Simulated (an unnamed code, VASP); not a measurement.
YRe3 in VASP and in the unnamed code

Contents of INCAR:

```
SYSTEM = YRe3
PREC = Accurate
ENCUT = 520
EDIFF = 1E-6
ISMEAR = 0
SIGMA = 0.05
LREAL = .FALSE.
LASPH = .TRUE.
NELM = 100
ALGO = Fast
ISIF = 2
LWAVE = .FALSE.
LCHARG = .FALSE.
GGA = PS
NBANDS = 24
```

File KPOINTS:

```
Automatic mesh
0
G
  8 8 8
  0 0 0
```

The input POSCAR:

```
YRe3
1.0
    4.1143635288      0.0000000000      0.0000000000
    0.0000000000      4.1143635288      0.0000000000
    0.0000000000      0.0000000000      4.1143635288
Y Re
1 3
Direct
    0.0000000000      0.0000000000      0.0000000000
    0.0000000000      0.5000000000      0.5000000000
    0.5000000000      0.5000000000      0.0000000000
    0.5000000000      0.0000000000      0.5000000000
```

Input for the unnamed code:

```yaml
crystal:
  lattice:
    - [4.1143635288, 0.0, 0.0]
    - [0.0, 4.1143635288, 0.0]
    - [0.0, 0.0, 4.1143635288]
  atoms:
    - { symbol: "Y", position: [0.0, 0.0, 0.0] }
    - { symbol: Re, position: [0.0, 0.5, 0.5] }
    - { symbol: Re, position: [0.5, 0.5, 0.0] }
    - { symbol: Re, position: [0.5, 0.0, 0.5] }
basis:
  ecutwfc: 420
  ecutrho_ratio: 4
kpoints:
  mp_grid: { grid: [8, 8, 8] }
hamiltonian:
  xc: pbesol
scf:
  occupations: { method: gaussian, width: 0.05 }
output:
  forces: true
  stress: true
  eigenvalues: true
  populations: true
```

Alike in both runs: task single point; functional PBEsol; k mesh 8 × 8 × 8; occupations gaussian, width 0.05 eV; no spin polarisation.

|  | VASP | unnamed code |
| --- | --- | --- |
| version | VASP 6.6.1 | unnamed code |
| potentials or method | VASP PAW PBE potentials, release 64 (Y_sv, Re) | scalar-relativistic, plane waves, PAW |
| plane-wave cutoff (eV) | 520 | 420 |
| valence electrons in the cell | 32 | 56 |

|  | VASP | unnamed code | unnamed code less VASP |
| --- | --- | --- | --- |
| gap on the k mesh at the Fermi level (eV) | none | none | - |
| pressure (GPa) | -7.6 | -7.2 | +0.33 |

VASP's potentials were made for PBE, not for PBEsol. A gap of «none» marks a metal or a gap that the smearing closes. VASP's potentials hold 32 valence electrons a cell and the unnamed code's 56, so a difference there can come from the potentials and not from the codes.

Neither program's run includes spin-orbit coupling.

Cost of the runs:

|  | VASP | unnamed code |
| --- | --- | --- |
| wall time | not given | 2.6 s |
| run on | 1 core | 2 threads |
| processor | Intel Xeon 6975P-C (Granite Rapids) | Arm Neoverse V2 |
| launch command | `mpirun -np 1 vasp_std > vasp.out` | `dft run input.yaml --threads 2 --pin off --max-ram 2662MiB --backend cpu --events-out ev --progress --plain --runs-dir out` |

Each time is that of a single run on a host shared with other jobs, which can slow it. A time includes anything else that the run computed. The unnamed code was a development build.
